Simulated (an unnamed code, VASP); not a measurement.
One calculation of Ta2N, two programs

```xyz
6
Lattice="3.0709 0.0000 0.0000 -1.5354 2.6594 0.0000 0.0000 0.0000 22.2140" Properties=species:S:1:pos:R:3 pbc="T T T"
Ta    0.0000    1.7730    6.8570
Ta    1.5354    0.8865    4.5000
Ta   -0.5118    3.5459   13.0140
Ta    1.0236    2.6594   10.6570
N     0.0000    0.0000    5.6785
N    -0.5118    1.7730   11.8355
```

Alike in both runs: task single point; functional PBE; dispersion D3(BJ); k mesh 12 × 12 × 1; occupations gaussian, width 0.1 eV; no spin polarisation.

|  | VASP | unnamed code |
| --- | --- | --- |
| version | VASP 6.6.1 | unnamed code |
| potentials or method | VASP PAW PBE potentials, release 64 (Ta_pv, N) | scalar-relativistic, plane waves, PAW |
| plane-wave cutoff (eV) | 520 | 420 |
| valence electrons in the cell | 54 | 62 |

|  | VASP | unnamed code | unnamed code less VASP |
| --- | --- | --- | --- |
| gap on the k mesh at the Fermi level (eV) | none | none | - |
| rms of the force components (eV/Å) | 0.469 | 0.453 | -0.0166 |

A gap of «none» marks a metal or a gap that the smearing closes. VASP's potentials hold 54 valence electrons a cell and the unnamed code's 62, so a difference there can come from the potentials and not from the codes.

Spin-orbit coupling is off throughout.

Run times:

- unnamed code: 106 s of wall time on 1 thread of an AMD EPYC 7571, started by `dft run input.yaml --threads 1 --pin off --max-ram 3072MiB --backend cpu --events-out ev --progress --plain --runs-dir out`.

Each time is that of a single run on a shared host, so it is rough. A time includes anything else that the run computed. The unnamed code was a development build.
